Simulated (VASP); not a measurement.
# VN2: relaxation of shape and atoms at fixed volume with PBEsol

Crystal: VN2.

```xyz
6
Lattice="-2.1514 2.1514 2.4796 2.1514 -2.1514 2.4796 2.1514 2.1514 -2.4796" Properties=species:S:1:pos:R:3 pbc="T T T"
V     0.0000    0.0000    1.2398
V     0.0000    0.0000    3.7194
N     2.6431    0.4916    0.0000
N     1.6598    0.4916    2.4796
N    -0.4916    1.6598    2.4796
N     0.4916    1.6598    0.0000
```

```
Program                : VASP 6.6.1
Task                   : relaxation of shape and atoms at fixed volume
Functional             : PBEsol
Potentials or basis    : VASP PAW PBE potentials, release 64 (V_sv, N)
Cutoff                 : 600 eV
k mesh                 : 12 × 12 × 12
Occupations            : gaussian, width 0.1 eV
Spin                   : no spin polarisation
Dipole correction      : no
Further INCAR settings : ALGO = Normal; EDIFF = 1e-06; IBRION = 2; EDIFFG = -0.01; NSW = 50; ISIF = 4
```

```yaml
Energy_gained_by_relaxing: 0.2 meV/atom
Ionic_steps: 5
Pressure_after_relaxing: -9.2 GPa
Band_gap_on_the_k_mesh: zero (bands 23 and 24 overlap by 0.37 eV)
```

Forces on the atoms (eV/Å):
```
V    0.000  0.000  0.000
V    0.000  0.000  0.000
N    0.002  0.002  0.000
N   -0.002  0.002  0.000
N   -0.002 -0.002  0.000
N    0.002 -0.002  0.000
```

Step by step:
| step | energy change (eV) | largest force (eV/Å) | pressure (GPa) | volume (Å³) |
| --- | --- | --- | --- | --- |
| 1 | 0.0000 | 0.1348 | -9.51 | 45.91 |
| 2 | 0.0005 | 0.1878 | -8.69 | 45.91 |
| 3 | -0.0009 | 0.0065 | -9.14 | 45.91 |
| 4 | -0.0009 | 0.0094 | -9.12 | 45.91 |
| 5 | -0.0009 | 0.0025 | -9.16 | 45.91 |

Final structure:
```xyz
6
Lattice="-2.1499 2.1499 2.4830 2.1499 -2.1499 2.4830 2.1499 2.1499 -2.4830" Properties=species:S:1:pos:R:3 pbc="T T T"
V     0.0000    0.0000    1.2415
V     0.0000    0.0000    3.7245
N     2.6393    0.4894    0.0000
N     1.6606    0.4894    2.4830
N    -0.4894    1.6606    2.4830
N     0.4894    1.6606    0.0000
```

Levels at points of the mesh, in eV from the Fermi level:
```
           k point  band 21  band 22  band 23  band 24  band 25  band 26
(0.00, 0.00, 0.00)    -2.66    -2.60    -2.60     0.77     0.92     0.92
(0.50, 0.00, 0.00)    -3.16    -3.16     0.17     0.17     0.74     0.74
(0.50, 0.50, 0.00)    -2.78    -2.64    -1.34     0.01     0.81     1.12
(0.50, 0.50, 0.50)    -2.09    -0.24    -0.19    -0.17    -0.07     0.03
```

Wall time 16 min on 1 thread of Oxide Virtual Turin-like Processor, with other jobs on the host, peak memory 0.3 GiB.

Caveat: the PAW data sets were made with another functional, which shifts forces and pressure a little; the run has no spin polarisation. With open d or f shells a metallic result of PBEsol can be an artefact of self-interaction; +U or a hybrid may open a gap.
